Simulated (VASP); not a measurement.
# InSb (R3m) in VASP: single point with r2SCAN

Aim: the single point of InSb with r2SCAN.

All numbers are computed with VASP 6.6.1; they aren't measurements. Logs are shortened: lines on timing, memory, paths and dates and some standing lists are left out, and cuts for length are marked.

## 1. The cell of the first run

Symmetry: R3m, No. 160, trigonal system. Conventional cell: a = 4.731 Å, b = 4.731 Å, c = 11.225 Å, α = 90.00°, β = 90.00°, γ = 120.00°. Within 3.7 Å of In (site symmetry 3m) lie 4 Sb at 2.85 to 2.87 Å. Sb (site symmetry 3m) has 4 In at 2.85 to 2.87 Å within 3.7 Å.

## 2. Single point, r2SCAN (epitaxial 111 strain +2.0%)

The input, POSCAR:

```
InSb
1.0
   -0.0699120305      3.2751912474      3.2751912474
    3.2751912474     -0.0699120305      3.2751912474
    3.2751912474      3.2751912474     -0.0699120305
In Sb
1 1
Direct
   -0.0017440912     -0.0017440912     -0.0017440912
    0.2517440912      0.2517440912      0.2517440912
```

The input, INCAR.step1:

```
SYSTEM = InSb
PREC = Accurate
ENCUT = 550
ISMEAR = -1
SIGMA = 0.02
LREAL = .FALSE.
LASPH = .TRUE.
NELM = 120
NBANDS = 21
GGA = PE
ALGO = Normal
EDIFF = 1E-5
LWAVE = .TRUE.
LCHARG = .FALSE.
GGA_COMPAT = .FALSE.
```

The input, INCAR.step2:

```
SYSTEM = InSb
PREC = Accurate
ENCUT = 550
EDIFF = 1E-6
ISMEAR = -1
SIGMA = 0.02
LREAL = .FALSE.
LASPH = .TRUE.
NELM = 120
ALGO = Normal
ISIF = 2
LWAVE = .FALSE.
LCHARG = .FALSE.
METAGGA = R2SCAN
LMIXTAU = .TRUE.
NBANDS = 21
ISTART = 1
GGA_COMPAT = .FALSE.
```

The input, KPOINTS:

```
regular mesh
0
G
  6 6 6
  0 0 0
```

Potentials or basis: VASP PAW PBE potentials, release 64 (In_d, Sb_d_GW).

The run is started by

```bash
$ cat potpaw_PBE.64/In_d/POTCAR potpaw_PBE.64/Sb_d_GW/POTCAR > POTCAR
$ cp INCAR.step1 INCAR
$ mpirun -np 1 vasp_std > vasp.out
$ cp INCAR.step2 INCAR
$ mpirun -np 1 vasp_std > vasp.out
```

OUTCAR:

```text
SYSTEM = InSb
   PREC = Accurate
   ENCUT = 550
   EDIFF = 1E-6
   ISMEAR = -1
   LREAL = .FALSE.
   LASPH = .TRUE.
   NELM = 120
   ISIF = 2
   METAGGA = R2SCAN
   ISTART = 1

 ion  position               nearest neighbor table
   1  0.998  0.998  0.998-   2 2.85   2 2.87   2 2.87   2 2.87
   2  0.252  0.252  0.252-   1 2.85   1 2.87   1 2.87   1 2.87

  LATTYP: Found a trigonal (rhomboedric) cell.
 ALAT       =     4.6323474725
 COS(alpha) =     0.4785450373

  Lattice vectors:

 A1 = (  -0.0699120305,   3.2751912474,   3.2751912474)
 A2 = (   3.2751912474,  -0.0699120305,   3.2751912474)
 A3 = (   3.2751912474,   3.2751912474,  -0.0699120305)

Analysis of symmetry for initial positions (statically):
=====================================================================
 Subroutine PRICEL returns:
 Original cell was already a primitive cell.

 Routine SETGRP: Setting up the symmetry group for a
 trigonal (rhombohedral) supercell.

 Subroutine GETGRP returns: Found  6 space group operations
 (whereof  6 operations were pure point group operations)
 out of a pool of 12 trial point group operations.

The static configuration has the point symmetry C_3v.

Analysis of symmetry for dynamics (positions and initial velocities):
=====================================================================
 Subroutine PRICEL returns:
 Original cell was already a primitive cell.

 Routine SETGRP: Setting up the symmetry group for a
 trigonal (rhombohedral) supercell.

 Subroutine GETGRP returns: Found  6 space group operations
 (whereof  6 operations were pure point group operations)
 out of a pool of 12 trial point group operations.

The dynamic configuration has the point symmetry C_3v.

 Subroutine INISYM returns: Found  6 space group operations
 (whereof  6 operations are pure point group operations),
 and found     1 'primitive' translations

----------------------------------------------------------------------------------------

                                     Primitive cell

  volume of cell :      72.5146

  direct lattice vectors                    reciprocal lattice vectors
    -0.069912030  3.275191247  3.275191247    -0.147859693  0.151084739  0.151084739
     3.275191247 -0.069912030  3.275191247     0.151084739 -0.147859693  0.151084739
     3.275191247  3.275191247 -0.069912030     0.151084739  0.151084739 -0.147859693

  length of vectors
     4.632347473  4.632347473  4.632347473     0.259837806  0.259837806  0.259837806

  position of ions in fractional coordinates (direct lattice)
     0.998255909  0.998255909  0.998255909
     0.251744091  0.251744091  0.251744091

  ion indices of the primitive-cell ions
   primitive index   ion index
                 1           1
                 2           2

----------------------------------------------------------------------------------------

 KPOINTS: regular mesh

Automatic generation of k-mesh.
 Grid dimensions read from file:
 generate k-points for:    6    6    6

 Generating k-lattice:

  Cartesian coordinates                     Fractional coordinates (reciprocal lattice)
    -0.024643282  0.025180790  0.025180790     0.166666667  0.000000000  0.000000000
     0.025180790 -0.024643282  0.025180790     0.000000000  0.166666667  0.000000000
     0.025180790  0.025180790 -0.024643282     0.000000000  0.000000000  0.166666667

  Length of vectors
     0.043306301  0.043306301  0.043306301

  Shift w.r.t. Gamma in fractional coordinates (k-lattice)
     0.000000000  0.000000000  0.000000000

 Subroutine IBZKPT returns following result:
 ===========================================

 Found     32 irreducible k-points:

 Following reciprocal coordinates:
            Coordinates               Weight
  0.000000  0.000000  0.000000      1.000000
  0.166667  0.000000  0.000000      6.000000
  0.333333  0.000000 -0.000000      6.000000
  0.500000  0.000000 -0.000000      3.000000
  0.166667  0.166667  0.000000      6.000000
  0.333333  0.166667  0.000000     12.000000
[... 16 lines left out ...]
  0.500000  0.500000  0.166667      6.000000
 -0.333333  0.500000  0.166667     12.000000
 [... further k-points ...]
   k-points           NKPTS =     32   k-points in BZ     NKDIM =     32   number of bands    NBANDS=     21
   number of dos      NEDOS =    301   number of ions     NIONS =      2
   total plane-waves  NPLWV =  46656
   dimension x,y,z NGX =    36 NGY =   36 NGZ =   36
   dimension x,y,z NGXF=    72 NGYF=   72 NGZF=   72
   ions per type =               1   1
   NGX,Y,Z   is equivalent  to a cutoff of  12.92, 12.92, 12.92 a.u.
   NGXF,Y,Z  is equivalent  to a cutoff of  25.84, 25.84, 25.84 a.u.
 SYSTEM =  InSb
   PREC   = accura    normal or accurate (medium, high low for compatibility)
   ISTART =      1    job   : 0-new  1-cont  2-samecut
   ICHARG =      0    charge: 1-file 2-atom 10-const
   ISPIN  =      1    spin polarized calculation?
   LNONCOLLINEAR =      F non collinear calculations
   LSORBIT =      F    spin-orbit coupling
   LASPH  =      T    aspherical Exc in radial PAW
   ENCUT  =  550.0 eV  40.42 Ry    6.36 a.u.   8.86  8.86  8.86*2*pi/ulx,y,z
   NELM   =    120;   NELMIN=  2; NELMDL=  0     # of ELM steps
   EDIFF  = 0.1E-05   stopping-criterion for ELM
   LREAL  =      F    real-space projection
   EDIFFG = 0.1E-04   stopping-criterion for IOM
   NSW    =      0    number of steps for IOM
   IBRION =     -1    ionic relax: 0-MD 1-quasi-New 2-CG
   NFREE  =      0    steps in history (QN), initial steepest desc. (CG)
   ISIF   =      2    stress and relaxation
   ISYM   =      2    0-nonsym 1-usesym 2-fastsym
   POTIM  = 0.5000    time-step for ionic-motion
   TEBEG  =    0.0;   TEEND  =   0.0 temperature during run
   PSTRESS=    0.0 pullay stress
   NELECT =      28.0000    total number of electrons
   NUPDOWN=      -1.0000    fix difference up-down
   EMIN   =  10.00;   EMAX   =-10.00  energy-range for DOS
   EFERMI =   0.00;   METHOD = LEGACY
   ISMEAR =    -1;   SIGMA  =   0.02  broadening in eV -4-tet -1-fermi 0-gaus
   EFERMI_NEDOS =   21; number of points for ismear=-14 and -15
   IALGO  =     38    algorithm
   IMIX   =      4    mixing-type and parameters
     AMIX     =   0.40;   BMIX     =  1.00
     AMIX_MAG =   1.60;   BMIX_MAG =  1.00
  volume/ion in A,a.u.               =      36.26       244.68
  Fermi-wavevector in a.u.,A,eV,Ry     =   1.192117  2.252775 19.335832  1.421144
  Thomas-Fermi vector in A             =   2.328163
   LORBIT       =      0    0 simple, 1 ext, 2 COOP (PROOUT), +10 PAW based schemes
   METAGGA = R2SCAN    functional components
   LHFCALC =     F    Hartree Fock is set to
   AEXX    =    0.0000 exact exchange contribution
   IVDW    =     0    specifies the selected vdW correction
   LEPSILON=     F    determine dielectric tensor
   LRPA    =     F    only Hartree local field effects (RPA)
 non-spin polarized calculation
  energy-cutoff  :      550.00
  volume of cell :       72.51
 maximum number of plane-waves:      2143
   NGX = 17   NGY = 17   NGZ = 17

 number of electron      28.0000011 magnetization

 Free energy of the ion-electron system (eV)
  ---------------------------------------------------
  ext. energy  EPLUGINS =         0.00000000
  ---------------------------------------------------
  free energy    TOTEN  =       -48.76478362 eV

  energy without entropy =      -48.76476778  energy(sigma->0) =      -48.76477570

 E-fermi :   3.5114     XC(G=0):  -9.2308

 val. band max:        3.3975443951   @ k =   0.0000   0.0000   0.0000
 cond. band min:       3.6113580507   @ k =   0.0000   0.0000   0.0000
 fundamental gap:      0.2138136556
 Fermi energy:         3.5114491848

 k-point     1 :       0.0000    0.0000    0.0000
  band No.  band energies     occupation
      1     -25.6997      2.00000
      2     -25.6997      2.00000
      3     -25.6984      2.00000
      4     -25.6813      2.00000
      5     -25.6813      2.00000
      6     -11.5117      2.00000
[... 13 lines left out ...]
     20      12.1613      0.00000
     21      12.1613      0.00000

 k-point     2 :       0.1667    0.0000    0.0000
  band No.  band energies     occupation
      1     -25.6997      2.00000
      2     -25.6995      2.00000
      3     -25.6982      2.00000
      4     -25.6813      2.00000
      5     -25.6812      2.00000
      6     -11.5190      2.00000
[... 13 lines left out ...]
     20      11.1535      0.00000
     21      11.3458      0.00000

 k-point     3 :       0.3333    0.0000   -0.0000
  band No.  band energies     occupation
      1     -25.6996      2.00000
      2     -25.6991      2.00000
      3     -25.6978      2.00000
      4     -25.6812      2.00000
      5     -25.6808      2.00000
      6     -11.5374      2.00000
[... 13 lines left out ...]
     20      11.4356      0.00000
     21      11.8556      0.00000

 k-point     4 :       0.5000    0.0000   -0.0000
  band No.  band energies     occupation
      1     -25.6996      2.00000
      2     -25.6989      2.00000
      3     -25.6976      2.00000
      4     -25.6812      2.00000
      5     -25.6807      2.00000
      6     -11.5465      2.00000
[... 13 lines left out ...]
     20      12.7993      0.00000
     21      13.1307      0.00000

 k-point     5 :       0.1667    0.1667    0.0000
  band No.  band energies     occupation
      1     -25.6999      2.00000
      2     -25.6992      2.00000
      3     -25.6981      2.00000
      4     -25.6814      2.00000
      5     -25.6809      2.00000
      6     -11.5287      2.00000
[... 13 lines left out ...]
     20      11.2043      0.00000
     21      12.4602      0.00000
[... 382 lines left out ...]
     20      13.2567      0.00000
     21      13.7343      0.00000

 k-point    22 :      -0.1667    0.3333    0.1667
  band No.  band energies     occupation
      1     -25.6998      2.00000
      2     -25.6986      2.00000
      3     -25.6974      2.00000
      4     -25.6813      2.00000
      5     -25.6805      2.00000
      6     -11.5569      2.00000
[... 13 lines left out ...]
     20      12.5298      0.00000
     21      13.9549      0.00000

 k-point    23 :       0.5000    0.5000    0.1667
  band No.  band energies     occupation
      1     -25.7001      2.00000
      2     -25.6980      2.00000
      3     -25.6972      2.00000
      4     -25.6815      2.00000
      5     -25.6800      2.00000
      6     -11.5719      2.00000
[... 13 lines left out ...]
     20      13.7456      0.00000
     21      14.1160      0.00000

 k-point    24 :      -0.3333    0.5000    0.1667
  band No.  band energies     occupation
      1     -25.6999      2.00000
      2     -25.6983      2.00000
      3     -25.6971      2.00000
      4     -25.6814      2.00000
      5     -25.6801      2.00000
      6     -11.5712      2.00000
[... 13 lines left out ...]
     20      13.5378      0.00000
     21      14.3810      0.00000

 [... further k-points ...]
[... 5 lines left out ...]
  --------------------------------------------------------------------------------------
  -------------------------------------------------------------------------------------
  Total       -0.5141538     -0.5141538     -0.5141538      0.2491997      0.2491997      0.2491997
  in kB      -11.3599928    -11.3599928    -11.3599928      5.5059536      5.5059536      5.5059536
  external PRESSURE =     -11.3599928 kB  Pullay stress =       0.0000000 kB

 VOLUME and BASIS-vectors are now :
 -----------------------------------------------------------------------------
  energy-cutoff  :      550.00
  volume of cell :       72.51
      direct lattice vectors                 reciprocal lattice vectors
    -0.069912030  3.275191247  3.275191247    -0.147859693  0.151084739  0.151084739
     3.275191247 -0.069912030  3.275191247     0.151084739 -0.147859693  0.151084739
     3.275191247  3.275191247 -0.069912030     0.151084739  0.151084739 -0.147859693

 POSITION                                       TOTAL-FORCE (eV/Angst)
 -----------------------------------------------------------------------------------
      6.46917      6.46917      6.46917        -0.002123     -0.002123     -0.002123
      1.63142      1.63142      1.63142         0.002123      0.002123      0.002123
 -----------------------------------------------------------------------------------
    total drift:                               -0.000498     -0.000498     -0.000499

  FREE ENERGIE OF THE ION-ELECTRON SYSTEM (eV)
  ---------------------------------------------------
  free  energy   TOTEN  =       -48.7647836175 eV

  energy  without entropy=      -48.7647677825  energy(sigma->0) =      -48.76477570
```

Run time: 88 s. Hardware: 1 thread of Intel Xeon 6975P-C (Granite Rapids), shared host; peak memory 0.26 GiB.

Results:

| Quantity | Value |
| --- | --- |
| Free energy | -48.7648 eV |
| Pressure | -1.1 GPa |
| Largest force | 0.004 eV/Å |
| Band gap on the k mesh | 0.21 eV |

Forces on the atoms (eV/Å):
```
In  -0.002 -0.002 -0.002
Sb   0.002  0.002  0.002
```

Caveat: the cell differs from its parent crystal (epitaxial 111 strain +2.0%); semilocal functionals underestimate gaps, and a narrow one can read as zero; the PAW data sets were made with another functional, which shifts forces and pressure a little; spin-orbit coupling is left out, which moves the levels of the heavy elements. A k mesh can miss the band edges.
